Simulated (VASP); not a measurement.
# BP (F-43m) in VASP: a series of runs

BP is run at these levels: LDA; tasks: elastic constants.

Program: VASP 6.6.1. These are calculated values, not measurements. Logs are shortened: lines on timing, memory, paths and dates and some standing lists are left out, and cuts for length are marked.

## Step 1: The cell of the first run

It takes space group F-43m (No. 216, cubic). The conventional cell has a = 4.458 Å, b = 4.458 Å, c = 4.458 Å, α = 90.00°, β = 90.00°, γ = 90.00°. Within 2.6 Å of B (site symmetry -43m) lie 4 P at 1.93 Å. P (site symmetry -43m) has 4 B at 1.93 Å within 2.6 Å.

## Step 2: Elastic constants, LDA

The input, INCAR:

```
ALGO = Normal ; EDIFF = 1E-8
ENCUT = 600 ; GGA = CA
IBRION = 6 ; ISIF = 3
ISMEAR = 0 ; LASPH = True
LCHARG = False ; LREAL = False
LWAVE = False ; NELM = 60
NFREE = 2 ; NSW = 1
POTIM = 0.015 ; PREC = Accurate
SIGMA = 0.01
```

The input, KPOINTS:

```
k-points
0
Gamma
  8 8 8
```

The input, POSCAR:

```
BP
1.0
    0.0000000000      2.2291255772      2.2291255772
    2.2291255772      0.0000000000      2.2291255772
    2.2291255772      2.2291255772      0.0000000000
B P
1 1
Direct
    0.0000000000      0.0000000000      0.0000000000
    0.7500000000      0.7500000000      0.7500000000
```

Potentials or basis: VASP PAW LDA potentials, release 64 (B, P).

Run with:

```bash
cat potpaw_LDA.64/B/POTCAR potpaw_LDA.64/P/POTCAR > POTCAR
mpirun -np 1 vasp_std > vasp.out
```

OUTCAR:

```text
EDIFF = 1E-8
   ENCUT = 600
   GGA = CA
   IBRION = 6
   ISIF = 3
   ISMEAR = 0
   LASPH = True
   LREAL = False
   NELM = 60
   NFREE = 2
   NSW = 1
   POTIM = 0.015
   PREC = Accurate

 ion  position               nearest neighbor table
   1  0.000  0.000  0.000-   2 1.93   2 1.93   2 1.93   2 1.93
   2  0.750  0.750  0.750-   1 1.93   1 1.93   1 1.93   1 1.93

  LATTYP: Found a face centered cubic cell.
 ALAT       =     4.4582511544

  Lattice vectors:

 A1 = (   0.0000000000,   2.2291255772,   2.2291255772)
 A2 = (   2.2291255772,   0.0000000000,   2.2291255772)
 A3 = (   2.2291255772,   2.2291255772,   0.0000000000)

Analysis of symmetry for initial positions (statically):
=====================================================================
 Subroutine PRICEL returns:
 Original cell was already a primitive cell.

 Routine SETGRP: Setting up the symmetry group for a
 face centered cubic supercell.

 Subroutine GETGRP returns: Found 24 space group operations
 (whereof 24 operations were pure point group operations)
 out of a pool of 48 trial point group operations.

The static configuration has the point symmetry T_d .

Analysis of symmetry for dynamics (positions and initial velocities):
=====================================================================
 Subroutine PRICEL returns:
 Original cell was already a primitive cell.

 Routine SETGRP: Setting up the symmetry group for a
 face centered cubic supercell.

 Subroutine GETGRP returns: Found 24 space group operations
 (whereof 24 operations were pure point group operations)
 out of a pool of 48 trial point group operations.

The dynamic configuration has the point symmetry T_d .

 Subroutine INISYM returns: Found 24 space group operations
[... 354 lines left out ...]
      7      11.5968      0.00000
      8      16.2445      0.00000
[... 243 lines left out ...]
 k-point    24 :      -0.3750    0.2500    0.1250
  band No.  band energies     occupation
      1      -3.6004      2.00000
      2      -0.6618      2.00000
      3       3.3981      2.00000
      4       4.7434      2.00000
      5      12.1349      0.00000
      6      13.4239      0.00000
      7      16.6577      0.00000
      8      18.0834      0.00000

 [... further k-points ...]

------------------------ aborting loop because EDIFF is reached ----------------------------------------

  FORCE on cell =-STRESS in cart. coord.  units (eV):
  Direction    XX          YY          ZZ          XY          YZ          ZX
  --------------------------------------------------------------------------------------
  -------------------------------------------------------------------------------------
  Total        0.5327288      0.5372990      0.5372990      0.0000000     -0.1355937      0.0000000
  in kB       38.5285932     38.8591281     38.8591281      0.0000000     -9.8065539      0.0000000
  external PRESSURE =      38.7489498 kB  Pullay stress =       0.0000000 kB
[... 17 lines left out ...]
  FREE ENERGIE OF THE ION-ELECTRON SYSTEM (eV)
  ---------------------------------------------------
  free  energy   TOTEN  =       -14.3909446888 eV

  energy  without entropy=      -14.3909446888  energy(sigma->0) =      -14.39094469

 INTERNAL STRAIN TENSORS FROM STRAINED CELLS
 ============================================

 INTERNAL STRAIN TENSOR FOR ION    1 for displacements in x,y,z  (eV/Angst):
          X           Y           Z          XY          YZ          ZX
  --------------------------------------------------------------------------------
  x    -0.00000    -0.00000     0.00000     0.00000    -9.05107    -0.00000
  y     0.00000     0.00000     0.00000     0.00000    -0.00000    -9.05108
  z     0.00000    -0.00000     0.00000    -9.04996     0.00000     0.00000

 INTERNAL STRAIN TENSORS FROM DISPLACED ATOMS
 ============================================

 INTERNAL STRAIN TENSOR FOR ION    1 for displacements in x,y,z  (eV/Angst):
          X           Y           Z          XY          YZ          ZX
  --------------------------------------------------------------------------------
  x     0.00000    -0.00000    -0.00000     0.00000    -9.05206     0.00000
  y    -0.00000     0.00000    -0.00000     0.00000     0.00000    -9.05206
  z    -0.00000    -0.00000     0.00000    -9.05206     0.00000     0.00000

 INTERNAL STRAIN TENSOR FOR ION    2 for displacements in x,y,z  (eV/Angst):
          X           Y           Z          XY          YZ          ZX
  --------------------------------------------------------------------------------
  x    -0.00000     0.00000     0.00000     0.00000     9.04119     0.00000
  y     0.00000     0.00000     0.00000     0.00000     0.00000     9.04119
  z     0.00000     0.00000    -0.00000     9.04119     0.00000     0.00000

 Eigenvectors and eigenvalues of the dynamical matrix
 ----------------------------------------------------

   1 f  =   25.099432 THz   157.704381 2PiTHz  837.226924 cm-1   103.802862 meV
             X         Y         Z           dx          dy          dz
      0.000000  0.000000  0.000000     0.000000    0.860976    0.000000
      3.343688  3.343688  3.343688     0.000000   -0.508646    0.000000
[... 21 lines left out ...]
   6 f/i=    0.000243 THz     0.001526 2PiTHz    0.008101 cm-1     0.001004 meV
             X         Y         Z           dx          dy          dz
      0.000000  0.000000  0.000000     0.000000    0.000000   -0.508646
      3.343688  3.343688  3.343688     0.000000    0.000000   -0.860976

--------------------------------------------------------------------------------------------------------

 ELASTIC MODULI CONTR FROM IONIC RELAXATION (kBar)
 Direction    XX          YY          ZZ          XY          YZ          ZX
 --------------------------------------------------------------------------------
 XX          -0.0000     -0.0000     -0.0000     -0.0000      0.0000     -0.0000
 YY          -0.0000     -0.0000     -0.0000     -0.0000     -0.0000     -0.0000
 ZZ          -0.0000     -0.0000     -0.0000      0.0000     -0.0000     -0.0000
 XY          -0.0000     -0.0000      0.0000   -286.5404      0.0000      0.0000
 YZ           0.0000     -0.0000     -0.0000      0.0000   -286.5404      0.0000
 ZX          -0.0000     -0.0000     -0.0000      0.0000      0.0000   -286.5404
 --------------------------------------------------------------------------------

 TOTAL ELASTIC MODULI (kBar)
 Direction    XX          YY          ZZ          XY          YZ          ZX
 --------------------------------------------------------------------------------
 XX        3717.0528    932.4448    932.4448     -0.0000      0.0000     -0.0000
 YY         932.4448   3717.0528    932.4448      0.0000     -0.0000     -0.0000
 ZZ         932.4448    932.4448   3717.0528      0.0000      0.0000      0.0000
 XY          -0.0000      0.0000      0.0000   2021.4424      0.0000      0.0000
 YZ           0.0000     -0.0000      0.0000      0.0000   2021.4424      0.0000
 ZX          -0.0000     -0.0000      0.0000      0.0000      0.0000   2021.4424
 --------------------------------------------------------------------------------
```

It took 2.9 min on 1 thread of Intel Xeon 6975P-C (Granite Rapids), shared host; peak memory 0.2 GiB.

Results:

| Property | Result |
| --- | --- |
| Elastic constants C11, C12, C44 | 376, 97, 202 GPa |
| Voigt bulk modulus | 190 GPa |
| Highest phonon frequency at Γ, LO-TO splitting left out | 837 cm⁻¹ |

Phonon frequencies in cm⁻¹ (negative: imaginary):
```csv
q point,frequencies
"(0.000, 0.000, 0.000)",0 0 0 837 837 837
```

Elastic tensor in Voigt notation (GPa, in the Cartesian axes of the cell as first typed):
```
376  97  97   0   0   0
 97 376  97   0   0   0
 97  97 376   0   0   0
  0   0   0 202   0   0
  0   0   0   0 202   0
  0   0   0   0   0 202
```

Clamped-ion elastic tensor (GPa):
```
376  97  97   0   0   0
 97 376  97   0   0   0
 97  97 376   0   0   0
  0   0   0 231   0   0
  0   0   0   0 231   0
  0   0   0   0   0 231
```

Note on the elastic constants: the cell is under a pressure of 3.9 GPa, the mean of the first three numbers on the first "in kB" line of OUTCAR. That line isn't among those quoted here. By convention, VASP's IBRION = 6 tables give the curvature of the energy in logarithmic strain, while the moduli and stability follow from the slopes of stress against strain. In a stressed cell the two differ by the pressure in the nine constants of the upper-left block (C11, C12, …, C33). So 3.9 GPa was added to those nine, and the others, such as C44, are unchanged. That makes C11 376 GPa in place of 372, and the Voigt bulk modulus 190 GPa in place of 186. The table in the OUTCAR excerpt is as VASP printed it.

Caveat: the cell is under stress, which shifts elastic constants.

## Step 3: Elastic constants, LDA

This run uses another cell than the first one, of 11.19 Å³/atom.

The input, INCAR:

```
SYSTEM = BP
PREC = Accurate
ENCUT = 600
EDIFF = 1E-8
ISMEAR = 0
SIGMA = 0.01
LREAL = .False.
LASPH = .True.
NELM = 80
ALGO = Normal
ISIF = 3
LWAVE = .False.
LCHARG = .True.
GGA = CA
IBRION = 6
NFREE = 2
POTIM = 0.015
NSW = 1
```

The input, KPOINTS:

```
regular mesh
0
Gamma
  8 8 8
  0 0 0
```

The input, POSCAR:

```
BP
1.0
    0.0000000000      2.2369839830      2.2369839830
    2.2369839830      0.0000000000      2.2369839830
    2.2369839830      2.2369839830      0.0000000000
B P
1 1
Direct
    0.0000000000      0.0000000000      0.0000000000
    0.7500000000      0.7500000000      0.7500000000
```

Potentials or basis: VASP PAW LDA potentials, release 64 (B, P).

Run with:

```bash
cat potpaw_LDA.64/B/POTCAR potpaw_LDA.64/P/POTCAR > POTCAR
mpirun -np 1 vasp_std > vasp.out
```

OUTCAR:

```text
SYSTEM = BP
   PREC = Accurate
   ENCUT = 600
   EDIFF = 1E-8
   ISMEAR = 0
   LREAL = .False.
   LASPH = .True.
   NELM = 80
   ISIF = 3
   GGA = CA
   IBRION = 6
   NFREE = 2
   POTIM = 0.015
   NSW = 1

 ion  position               nearest neighbor table
   1  0.000  0.000  0.000-   2 1.94   2 1.94   2 1.94   2 1.94
   2  0.750  0.750  0.750-   1 1.94   1 1.94   1 1.94   1 1.94
[... 714 lines left out ...]
             X         Y         Z           dx          dy          dz
      0.000000  0.000000  0.000000    -0.860972    0.000000    0.000000
      3.355476  3.355476  3.355476     0.508652    0.000000    0.000000
[... 21 lines left out ...]
   6 f/i=    0.000069 THz     0.000436 2PiTHz    0.002314 cm-1     0.000287 meV
             X         Y         Z           dx          dy          dz
      0.000000  0.000000  0.000000     0.000000   -0.508652    0.000000
      3.355476  3.355476  3.355476     0.000000   -0.860972    0.000000

--------------------------------------------------------------------------------------------------------

 ELASTIC MODULI CONTR FROM IONIC RELAXATION (kBar)
 Direction    XX          YY          ZZ          XY          YZ          ZX
 --------------------------------------------------------------------------------
 XX          -0.0000     -0.0000     -0.0000     -0.0000     -0.0000      0.0000
 YY          -0.0000     -0.0000     -0.0000     -0.0000     -0.0000      0.0000
 ZZ          -0.0000     -0.0000     -0.0000     -0.0000     -0.0000      0.0000
 XY          -0.0000     -0.0000     -0.0000   -259.0544     -0.0000      0.0000
 YZ          -0.0000     -0.0000     -0.0000     -0.0000   -259.0544      0.0000
 ZX           0.0000      0.0000      0.0000      0.0000      0.0000   -259.0544
 --------------------------------------------------------------------------------

 TOTAL ELASTIC MODULI (kBar)
 Direction    XX          YY          ZZ          XY          YZ          ZX
 --------------------------------------------------------------------------------
 XX        3649.4633    886.8253    886.8253      0.0000     -0.0000      0.0000
 YY         886.8253   3649.4633    886.8253      0.0000     -0.0000      0.0000
 ZZ         886.8253    886.8253   3649.4633     -0.0000     -0.0000      0.0000
 XY           0.0000      0.0000     -0.0000   1984.9170     -0.0000      0.0000
 YZ          -0.0000     -0.0000     -0.0000     -0.0000   1984.9170      0.0000
 ZX           0.0000      0.0000      0.0000      0.0000      0.0000   1984.9170
 --------------------------------------------------------------------------------
```

stdout:

```text
POSCAR found type information on POSCAR B P
 POSCAR found :  2 types and       2 ions
 scaLAPACK will be used
 LDA part: xc-table for (Slater(with rela. corr.)+CA(PZ))
 , standard interpolation
 POSCAR, INCAR and KPOINTS ok, starting setup
 FFT: planning ... GRIDC
 FFT: planning ... GRID_SOFT
 FFT: planning ... GRID
 WAVECAR not read
 entering main loop
 Found     2 degrees of freedom:
 Adding 6 more for cell shape distortion
 Finite differences POTIM= 0.01500 DOF=   8
 bond charge predicted
 Finite differences progress:
 bond charge predicted
 Finite differences progress:
 bond charge predicted
 Finite differences progress:
 bond charge predicted
 Finite differences progress:
 bond charge predicted
 Finite differences progress:
 bond charge predicted
 Finite differences progress:
 bond charge predicted
 Finite differences progress:
 bond charge predicted
 Finite differences progress:
 bond charge predicted
 Finite differences progress:
 bond charge predicted
 Finite differences progress:
 bond charge predicted
 Finite differences progress:
 bond charge predicted
 Finite differences progress:
 bond charge predicted
 Finite differences progress:
 bond charge predicted
 Finite differences progress:
 bond charge predicted
 Finite differences progress:
 bond charge predicted
 Finite differences progress:
```

It took 3.4 min on 1 thread of Intel Xeon 6975P-C (Granite Rapids), shared host; peak memory 0.2 GiB.

Results:

```
Elastic constants C11, C12, C44                         : 367, 91, 198 GPa
Voigt bulk modulus                                      : 183 GPa
Highest phonon frequency at Γ, LO-TO splitting left out : 828 cm⁻¹
```

Phonon frequencies in cm⁻¹ (negative: imaginary):
| q point | frequencies |
| --- | --- |
| (0.000, 0.000, 0.000) | 0 0 0 828 828 828 |

Elastic tensor in Voigt notation (GPa, in the Cartesian axes of the cell as first typed):
```
367  91  91   0   0   0
 91 367  91   0   0   0
 91  91 367   0   0   0
  0   0   0 198   0   0
  0   0   0   0 198   0
  0   0   0   0   0 198
```

Clamped-ion elastic tensor (GPa):
```
367  91  91   0   0   0
 91 367  91   0   0   0
 91  91 367   0   0   0
  0   0   0 224   0   0
  0   0   0   0 224   0
  0   0   0   0   0 224
```

Note on the elastic constants: here the cell is under a pressure of 1.9 GPa, so 1.9 GPa was added to the nine constants of the upper-left block (C11, C12, …, C33). That makes C11 367 GPa in place of 365, and the Voigt bulk modulus 183 GPa in place of 181. The table in the OUTCAR excerpt is as VASP printed it.

Caveat: the cell is under stress, which shifts elastic constants.

## Step 4: Elastic constants, LDA

This run uses another cell than the first one, of 11.26 Å³/atom.

The input, INCAR:

```
PREC = Accurate
ENCUT = 600
EDIFF = 1E-8
ISMEAR = 0
SIGMA = 0.01
LREAL = False
LASPH = True
NELM = 60
ALGO = Normal
ISIF = 3
LWAVE = False
LCHARG = True
NBANDS = 11
IBRION = 6
NFREE = 2
POTIM = 0.015
NSW = 1
```

The input, KPOINTS:

```
regular mesh
0
Gamma
  8 8 8
```

The input, POSCAR:

```
BP
1.0
    0.0000000000      2.2411121797      2.2411121797
    2.2411121797      0.0000000000      2.2411121797
    2.2411121797      2.2411121797      0.0000000000
B P
1 1
Direct
    0.0000000000      0.0000000000      0.0000000000
    0.7500000000      0.7500000000      0.7500000000
```

Run with:

```bash
cat potpaw_LDA.64/B/POTCAR potpaw_LDA.64/P/POTCAR > POTCAR
mpirun -np 1 vasp_std > vasp.out
```

Wall time 2.8 min (1 thread of Intel Xeon 6975P-C (Granite Rapids), shared host); peak memory 0.2 GiB.

Results (log left out):

* Elastic constants C11, C12, C44: 362, 87, 196 GPa
* Voigt bulk modulus: 179 GPa
* Highest phonon frequency at Γ, LO-TO splitting left out: 824 cm⁻¹

Phonon frequencies in cm⁻¹ (negative: imaginary):
| q point | frequencies |
| --- | --- |
| (0.000, 0.000, 0.000) | 0 0 0 824 824 824 |

Elastic tensor in Voigt notation (GPa, in the Cartesian axes of the cell as first typed):
```
362  87  87   0   0   0
 87 362  87   0   0   0
 87  87 362   0   0   0
  0   0   0 196   0   0
  0   0   0   0 196   0
  0   0   0   0   0 196
```

Clamped-ion elastic tensor (GPa):
```
362  87  87   0   0   0
 87 362  87   0   0   0
 87  87 362   0   0   0
  0   0   0 221   0   0
  0   0   0   0 221   0
  0   0   0   0   0 221
```

Note on the elastic constants: here the cell is under a pressure of 0.88 GPa, so 0.88 GPa was added to the nine constants of the upper-left block (C11, C12, …, C33). That makes C11 362 GPa in place of 361, and the Voigt bulk modulus 179 GPa in place of 178.

(Continued in part 2 of 2.)
